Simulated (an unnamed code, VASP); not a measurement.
# Zr2BP in VASP and in the unnamed code

```
Zr B P
1.0
     4.85781    0.00000    0.00000
     0.00000    4.85781    0.00000
     0.00000    0.00000   17.00000
Zr B P
2 1 1
Direct
  0.50000 0.50000 0.50812
  0.00000 0.00000 0.50812
  0.00000 0.50000 0.58361
  0.50000 0.00000 0.41639
```

Alike in both runs: task single point; functional PBE; k mesh 4 × 4 × 1; occupations gaussian, width 0.1 eV; no spin polarisation.

|  | VASP | unnamed code |
| --- | --- | --- |
| version | VASP 6.6.1 | unnamed code |
| potentials or method | VASP PAW PBE potentials, release 64 (Zr_sv, B, P), cutoff 420 eV | scalar-relativistic, plane waves, PAW |
| valence electrons in the cell | 32 | 32 |

|  | VASP | unnamed code | unnamed code less VASP |
| --- | --- | --- | --- |
| gap on the k mesh at the Fermi level (eV) | none | none | - |
| rms of the force components (eV/Å) | 1.256 | 1.258 | +0.0020 |

Atom by atom the forces differ by 0.003 eV/Å (rms over components). A gap of «none» marks a metal or a gap that the smearing closes. With one functional, cell and mesh, what is left measures potentials, basis and numerics. The unnamed code's warnings: slab cell height set.

Run times:

|  | VASP | unnamed code |
| --- | --- | --- |
| wall time | not given | 9.8 s |
| run on | 1 core | 1 thread |
| processor | AMD EPYC 7R13 | Arm Neoverse V1 |
| launch command | `mpirun -np 1 vasp_std > vasp.out` | `dft run input.yaml --threads 1 --pin off --max-ram 2048MiB --backend cpu --events-out ev --progress --plain --runs-dir out` |

Each time is that of a single run on a host shared with other jobs, which can slow it. A time includes anything else that the run computed. The unnamed code was a development build. These times show the scale of the cost.
